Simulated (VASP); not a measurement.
A run of VASP 6.6.1:

The input INCAR:

```
ALGO = Normal
EDIFF = 1E-6
ENCUT = 750
GGA = PS
GGA_COMPAT = False
ISIF = 2
ISMEAR = 1
LASPH = True
LCHARG = False
LREAL = False
LWAVE = False
NBANDS = 26
NELM = 120
PREC = Accurate
SIGMA = 0.1
```

The input KPOINTS:

```
k-points
0
Gamma
  4 4 4
```

POSCAR

```
LiY3
1.0
    4.9197070000      0.0000000000      0.0000000000
    0.0000000000      4.9197070000      0.0000000000
    0.0000000000      0.0000000000      4.9197070000
Li Y
1 3
Direct
    0.0000000000      0.0000000000      0.0000000000
    0.5000000000      0.5000000000      0.0000000000
    0.5000000000      0.0000000000      0.5000000000
    0.0000000000      0.5000000000      0.5000000000
```

Potentials or basis: VASP PAW PBE potentials, release 64 (Li_sv, Y_sv).

Command:

```bash
$ cat potpaw_PBE.64/Li_sv/POTCAR potpaw_PBE.64/Y_sv/POTCAR > POTCAR
$ mpirun -np 1 vasp_std > vasp.out
```

Hardware: 1 thread of Intel Xeon 8481C, on a shared host.

Task: Estimate the wall time of this run.

Result: Run time: 110 s on 1 thread of Intel Xeon 8481C (shared host), peak memory 0.35 GiB. Counts: scf iterations 13, k points 10.
